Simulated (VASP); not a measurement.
A run of VASP 6.6.1 is set up as follows.

Contents of INCAR:

```
SYSTEM = AgRh
  PREC = Accurate
  ENCUT = 500
  EDIFF = 1E-6
  ISMEAR = -1
  SIGMA = 0.05
  LREAL = .False.
  LASPH = .True.
  NELM = 120
  ALGO = Normal
  ISIF = 2
  LWAVE = .False.
  LCHARG = .False.
  GGA = PS
  NBANDS = 20
  GGA_COMPAT = .False.
```

File KPOINTS:

```
regular mesh
0
Gamma
  9 9 5
  0 0 0
```

Contents of POSCAR:

```
AgRh
1.0
    2.7775881998     -0.0138879410      0.0000000000
   -1.4008214096      2.4124059128      0.0000000000
    0.0000000000      0.0000000000      4.8086020000
Ag Rh
1 1
Direct
    0.0000000000      0.0000000000      0.5000000000
    0.6666666667      0.3333333333      0.0000000000
```

Potentials or basis: VASP PAW PBE potentials, release 64 (Ag, Rh_pv).

Launch:

```sh
$ cat potpaw_PBE.64/Ag/POTCAR potpaw_PBE.64/Rh_pv/POTCAR > POTCAR
$ mpirun -np 1 vasp_std > vasp.out
```

(1) Predict the band gap on the k mesh.

(2) What does it give for the largest force?

## Answers

(1) zero (bands 13 and 14 overlap by 1.08 eV).

(2) 0.009 eV/Å.

Caveat: the cell stands under tension; the PAW data sets were made with another functional, which shifts forces and pressure a little.

Cost: the PBEsol single point behind this (2 atoms in its input) took 58 s on one MPI rank of Intel Xeon 8481C. The host was shared with other jobs.
